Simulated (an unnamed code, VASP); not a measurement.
AlN: VASP beside the unnamed code

```
Al N
1.0
     3.13016    0.00000    0.00000
    -1.56508    2.71080    0.00000
     0.00000    0.00000    5.01811
Al N
2 2
Cartesian
  0.0000 1.8072 -0.0138
  1.5651 0.9036 2.4952
  0.0000 1.8072 1.9007
  1.5651 0.9036 4.4097
```

Change from the starting cell: volume scaled by 1, crystal datasets.

Alike in both runs: task single point; functional PBE; k mesh 13 × 13 × 7; occupations fermi-dirac, width 0.05 eV; no spin polarisation.

|  | VASP | unnamed code |
| --- | --- | --- |
| version | VASP 6.6.1 | unnamed code |
| potentials or method | VASP PAW PBE potentials, release 64 (Al, N), cutoff 600 eV | all-electron PAW with datasets made for the crystal, scalar-relativistic |

```tsv
	VASP	unnamed code	unnamed code less VASP
gap on the k mesh at the Fermi level (eV)	4.04	4.04	-0.003
pressure (GPa)	-0.4	-0.1	+0.29
```

The unnamed code ran all-electron here, and VASP with PAW potentials.

Time and hardware:

|  | VASP | unnamed code |
| --- | --- | --- |
| wall time | not given | 12 s |
| run on | 1 core | 1 thread |
| processor | Intel Xeon 8259CL | Intel Xeon Platinum 8488C (Sapphire Rapids) |
| launch command | `mpirun -np 1 vasp_std > vasp.out` | `dft run input.yaml --threads 1 --pin off --max-ram 3072MiB --backend cpu --events-out ev --progress --plain --runs-dir out` |

Each time is that of a single run on a shared host, so it is rough. A time includes anything else that the run computed. The unnamed code was a development build. These times show the scale of the cost.
